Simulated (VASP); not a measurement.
# Ti3Al (Fm-3m) in VASP: single point with PBE

Aim: the single point of Ti3Al with PBE.

Program: VASP 6.6.1. These are calculated values, not measurements. Logs are shortened: lines on timing, memory, paths and dates and some standing lists are left out, and cuts for length are marked.

## 1. The cell of the first run

The structure is cubic, space group Fm-3m (No. 225). The conventional cell has a = 6.464 Å, b = 6.464 Å, c = 6.464 Å, α = 90.00°, β = 90.00°, γ = 90.00°. Within 3.7 Å of Ti (site symmetry -43m) lie 10 Ti at 2.80 to 3.23 Å and 4 Al at 2.80 Å. Ti (site symmetry m-3m) has 8 Ti at 2.80 Å and 6 Al at 3.23 Å within 3.7 Å. Al (site symmetry m-3m) has 14 Ti at 2.80 to 3.23 Å within 3.7 Å.

## 2. Single point, PBE, collinear spin

INCAR reads:

```
PREC = Accurate
ENCUT = 500
EDIFF = 1E-6
ISMEAR = 0
SIGMA = 0.05
LREAL = False
LASPH = True
NELM = 200
ALGO = Normal
ISIF = 2
LWAVE = False
LCHARG = True
ISPIN = 2
MAGMOM = 0.23 0.23 1.03 -0.03
LORBIT = 11
LMAXMIX = 4
GGA = PE
LELF = True
LVHAR = True
NELECT = 38.9
NBANDS = 32
GGA_COMPAT = False
```

KPOINTS reads:

```
Automatic mesh
0
Gamma
  10 10 10
```

POSCAR reads:

```
Ti3Al
1.0
    0.0000000000      3.2317810000      3.2317810000
    3.2317810000      0.0000000000      3.2317810000
    3.2317810000      3.2317810000      0.0000000000
Ti Al
3 1
Direct
    0.7500000000      0.7500000000      0.7500000000
    0.2500000000      0.2500000000      0.2500000000
    0.0000000000      0.0000000000      0.0000000000
    0.5000000000      0.5000000000      0.5000000000
```

Potentials or basis: VASP PAW PBE potentials, release 64 (Ti_sv, Al).

Command:

```console
$ cat potpaw_PBE.64/Ti_sv/POTCAR potpaw_PBE.64/Al/POTCAR > POTCAR
$ mpirun -np 1 vasp_std > vasp.out
```

OUTCAR:

```text
PREC = Accurate
   ENCUT = 500
   EDIFF = 1E-6
   ISMEAR = 0
   LREAL = False
   LASPH = True
   NELM = 200
   ISIF = 2
   ISPIN = 2
   LORBIT = 11
   GGA = PE
   NELECT = 38.9

 ion  position               nearest neighbor table
   1  0.750  0.750  0.750-   4 2.80   4 2.80   4 2.80   3 2.80   4 2.80   3 2.80   3 2.80   3 2.80

   2  0.250  0.250  0.250-   3 2.80   3 2.80   3 2.80   3 2.80   4 2.80   4 2.80   4 2.80   4 2.80

   3  0.000  0.000  0.000-   1 2.80   1 2.80   1 2.80   1 2.80   2 2.80   2 2.80   2 2.80   2 2.80

   4  0.500  0.500  0.500-   2 2.80   2 2.80   2 2.80   1 2.80   2 2.80   1 2.80   1 2.80   1 2.80

  LATTYP: Found a face centered cubic cell.
 ALAT       =     6.4635620000

  Lattice vectors:

 A1 = (   0.0000000000,   3.2317810000,   3.2317810000)
 A2 = (   3.2317810000,   0.0000000000,   3.2317810000)
 A3 = (   3.2317810000,   3.2317810000,   0.0000000000)

Analysis of symmetry for initial positions (statically):
=====================================================================
 Subroutine PRICEL returns:
 Original cell was already a primitive cell.

 Routine SETGRP: Setting up the symmetry group for a
 face centered cubic supercell.

 Subroutine GETGRP returns: Found 48 space group operations
 (whereof 48 operations were pure point group operations)
 out of a pool of 48 trial point group operations.

The static configuration has the point symmetry O_h .

Analysis of symmetry for dynamics (positions and initial velocities):
=====================================================================
 Subroutine PRICEL returns:
 Original cell was already a primitive cell.

 Routine SETGRP: Setting up the symmetry group for a
 face centered cubic supercell.

 Subroutine GETGRP returns: Found 48 space group operations
 (whereof 48 operations were pure point group operations)
 out of a pool of 48 trial point group operations.

The dynamic configuration has the point symmetry O_h .

Analysis of structural, dynamic, and magnetic symmetry:
=====================================================================
 Subroutine PRICEL returns:
 Original cell was already a primitive cell.

 Routine SETGRP: Setting up the symmetry group for a
 face centered cubic supercell.

 Subroutine GETGRP returns: Found 48 space group operations
 (whereof 48 operations were pure point group operations)
 out of a pool of 48 trial point group operations.

The overall configuration has the point symmetry O_h .

 Subroutine INISYM returns: Found 48 space group operations
 (whereof 48 operations are pure point group operations),
 and found     1 'primitive' translations

----------------------------------------------------------------------------------------

                                     Primitive cell

  volume of cell :      67.5081

  direct lattice vectors                    reciprocal lattice vectors
     0.000000000  3.231781000  3.231781000    -0.154713454  0.154713454  0.154713454
     3.231781000  0.000000000  3.231781000     0.154713454 -0.154713454  0.154713454
     3.231781000  3.231781000  0.000000000     0.154713454  0.154713454 -0.154713454

  length of vectors
     4.570428521  4.570428521  4.570428521     0.267971562  0.267971562  0.267971562

  position of ions in fractional coordinates (direct lattice)
     0.750000000  0.750000000  0.750000000
     0.250000000  0.250000000  0.250000000
     0.000000000  0.000000000  0.000000000
     0.500000000  0.500000000  0.500000000

  ion indices of the primitive-cell ions
   primitive index   ion index
                 1           1
                 2           2
                 3           3
                 4           4

----------------------------------------------------------------------------------------

 KPOINTS: Automatic mesh

Automatic generation of k-mesh.
 Grid dimensions read from file:
 generate k-points for:   10   10   10

 Generating k-lattice:

  Cartesian coordinates                     Fractional coordinates (reciprocal lattice)
    -0.015471345  0.015471345  0.015471345     0.100000000  0.000000000  0.000000000
     0.015471345 -0.015471345  0.015471345     0.000000000  0.100000000  0.000000000
     0.015471345  0.015471345 -0.015471345     0.000000000  0.000000000  0.100000000

  Length of vectors
     0.026797156  0.026797156  0.026797156

  Shift w.r.t. Gamma in fractional coordinates (k-lattice)
     0.000000000  0.000000000  0.000000000

 Subroutine IBZKPT returns following result:
 ===========================================

 Found     47 irreducible k-points:

 Following reciprocal coordinates:
            Coordinates               Weight
  0.000000  0.000000  0.000000      1.000000
  0.100000  0.000000  0.000000      8.000000
  0.200000  0.000000  0.000000      8.000000
  0.300000  0.000000  0.000000      8.000000
  0.400000  0.000000  0.000000      8.000000
  0.500000  0.000000  0.000000      4.000000
[... 16 lines left out ...]
  0.300000  0.300000  0.000000      6.000000
  0.400000  0.300000  0.000000     24.000000
 [... further k-points ...]
   k-points           NKPTS =     47   k-points in BZ     NKDIM =     47   number of bands    NBANDS=     32
   number of dos      NEDOS =    301   number of ions     NIONS =      4
   total plane-waves  NPLWV =  46656
   dimension x,y,z NGX =    36 NGY =   36 NGZ =   36
   dimension x,y,z NGXF=    72 NGYF=   72 NGZF=   72
   ions per type =               3   1
   NGX,Y,Z   is equivalent  to a cutoff of  13.09, 13.09, 13.09 a.u.
   NGXF,Y,Z  is equivalent  to a cutoff of  26.19, 26.19, 26.19 a.u.
 SYSTEM =  unknown system
   PREC   = accura    normal or accurate (medium, high low for compatibility)
   ISTART =      0    job   : 0-new  1-cont  2-samecut
   ICHARG =      2    charge: 1-file 2-atom 10-const
   ISPIN  =      2    spin polarized calculation?
   LNONCOLLINEAR =      F non collinear calculations
   LSORBIT =      F    spin-orbit coupling
   LASPH  =      T    aspherical Exc in radial PAW
   ENCUT  =  500.0 eV  36.75 Ry    6.06 a.u.   8.33  8.33  8.33*2*pi/ulx,y,z
   NELM   =    200;   NELMIN=  2; NELMDL= -5     # of ELM steps
   EDIFF  = 0.1E-05   stopping-criterion for ELM
   LREAL  =      F    real-space projection
   EDIFFG = 0.1E-04   stopping-criterion for IOM
   NSW    =      0    number of steps for IOM
   IBRION =     -1    ionic relax: 0-MD 1-quasi-New 2-CG
   NFREE  =      0    steps in history (QN), initial steepest desc. (CG)
   ISIF   =      2    stress and relaxation
   ISYM   =      2    0-nonsym 1-usesym 2-fastsym
   POTIM  = 0.5000    time-step for ionic-motion
   TEBEG  =    0.0;   TEEND  =   0.0 temperature during run
   PSTRESS=    0.0 pullay stress
   NELECT =      38.9000    total number of electrons
   NUPDOWN=      -1.0000    fix difference up-down
   EMIN   =  10.00;   EMAX   =-10.00  energy-range for DOS
   EFERMI =   0.00;   METHOD = LEGACY
   ISMEAR =     0;   SIGMA  =   0.05  broadening in eV -4-tet -1-fermi 0-gaus
   EFERMI_NEDOS =   21; number of points for ismear=-14 and -15
   IALGO  =     38    algorithm
   IMIX   =      4    mixing-type and parameters
     AMIX     =   0.40;   BMIX     =  1.00
     AMIX_MAG =   1.60;   BMIX_MAG =  1.00
  volume/ion in A,a.u.               =      16.88       113.89
  Fermi-wavevector in a.u.,A,eV,Ry     =   1.362300  2.574374 25.250528  1.855861
  Thomas-Fermi vector in A             =   2.488802
   LORBIT       =     11    0 simple, 1 ext, 2 COOP (PROOUT), +10 PAW based schemes
   GGA     = PE    functional components
   LHFCALC =     F    Hartree Fock is set to
   AEXX    =    0.0000 exact exchange contribution
   IVDW    =     0    specifies the selected vdW correction
   LEPSILON=     F    determine dielectric tensor
   LRPA    =     F    only Hartree local field effects (RPA)
 spin polarized calculation
 Gauss-broadening in eV      SIGMA  =   0.05
  energy-cutoff  :      500.00
  volume of cell :       67.51
 maximum number of plane-waves:      1736
 NGX is ok and might be reduce to    36

 number of electron      38.9000007 magnetization       1.9458349

 Free energy of the ion-electron system (eV)
  ---------------------------------------------------
  ext. energy  EPLUGINS =         0.00000000
  ---------------------------------------------------
  free energy    TOTEN  =       -28.70145081 eV

  energy without entropy =      -28.69607326  energy(sigma->0) =      -28.69876203

 E-fermi :   8.0558     XC(G=0): -11.2211

 val. band max:        8.0497041610   @ k =  -0.4000   0.4000   0.2000
 cond. band min:       8.0570698945   @ k =  -0.2000   0.3000   0.1000
 fundamental gap:      0.0073657335
 Fermi energy:         8.0557874053

 spin component 1

 k-point     1 :       0.0000    0.0000    0.0000
  band No.  band energies     occupation
      1     -48.7180      1.00000
      2     -48.6137      1.00000
      3     -48.5344      1.00000
      4     -25.0503      1.00000
      5     -25.0503      1.00000
      6     -25.0503      1.00000
[... 805 lines left out ...]
     30      11.5025      0.00000
     31      11.6402      0.00000

 [... further k-points ...]

 spin component 2

 k-point     1 :       0.0000    0.0000    0.0000
  band No.  band energies     occupation
      1     -48.4610      1.00000
      2     -48.4173      1.00000
      3     -47.6809      1.00000
      4     -24.7518      1.00000
      5     -24.7518      1.00000
      6     -24.7518      1.00000
[... 805 lines left out ...]
     30      12.0880      0.00000
     31      12.2106      0.00000

 [... further k-points ...]

 [bands above 31 left out]

------------------------ aborting loop because EDIFF is reached ----------------------------------------

  FORCE on cell =-STRESS in cart. coord.  units (eV):
  Direction    XX          YY          ZZ          XY          YZ          ZX
  --------------------------------------------------------------------------------------
  -------------------------------------------------------------------------------------
  Total       -1.1499822     -1.1499822     -1.1499822      0.0000000      0.0000000     -0.0000000
  in kB      -27.2926636    -27.2926636    -27.2926636      0.0000000      0.0000000     -0.0000000
  external PRESSURE =     -27.2926636 kB  Pullay stress =       0.0000000 kB

 VOLUME and BASIS-vectors are now :
 -----------------------------------------------------------------------------
  energy-cutoff  :      500.00
  volume of cell :       67.51
      direct lattice vectors                 reciprocal lattice vectors
     0.000000000  3.231781000  3.231781000    -0.154713454  0.154713454  0.154713454
     3.231781000  0.000000000  3.231781000     0.154713454 -0.154713454  0.154713454
     3.231781000  3.231781000  0.000000000     0.154713454  0.154713454 -0.154713454

 POSITION                                       TOTAL-FORCE (eV/Angst)
 -----------------------------------------------------------------------------------
      4.84767      4.84767      4.84767         0.000000      0.000000     -0.000000
      1.61589      1.61589      1.61589        -0.000000     -0.000000     -0.000000
      0.00000      0.00000      0.00000         0.000000      0.000000      0.000000
      3.23178      3.23178      3.23178         0.000000      0.000000      0.000000
 -----------------------------------------------------------------------------------
    total drift:                                0.000000      0.000000      0.000000

  FREE ENERGIE OF THE ION-ELECTRON SYSTEM (eV)
  ---------------------------------------------------
  free  energy   TOTEN  =       -28.7014508055 eV

  energy  without entropy=      -28.6960732555  energy(sigma->0) =      -28.69876203

 total charge

# of ion       s       p       d       tot
------------------------------------------
    1        2.210   6.124   1.889  10.223
    2        2.210   6.124   1.889  10.223
    3        2.248   6.093   1.961  10.301
    4        0.405   0.413   0.000   0.818
--------------------------------------------------
tot          7.072  18.754   5.739  31.565

 magnetization (x)

# of ion       s       p       d       tot
------------------------------------------
    1        0.003   0.030   0.196   0.230
    2        0.003   0.030   0.196   0.230
    3        0.014   0.030   0.982   1.026
    4       -0.007  -0.014   0.000  -0.020
--------------------------------------------------
tot          0.014   0.077   1.374   1.464
```

Run time: 5.5 min. Hardware: 1 thread of Oxide Virtual Turin-like, shared host; peak memory 0.29 GiB.

Results:

* Free energy: -28.7015 eV
* Net moment: 1.95 μB per cell
* Site moments: Ti +0.23, +1.03 (each value once); Al -0.02 μB
* Valence electrons inside the program's atomic spheres: Ti 10.22, 10.30 (each value once); Al 0.82

Caveat: the cell carries a net charge on a neutralising background, which shifts energy and pressure; the cell is charged against a uniform background, so pressure and absolute levels hang on convention.
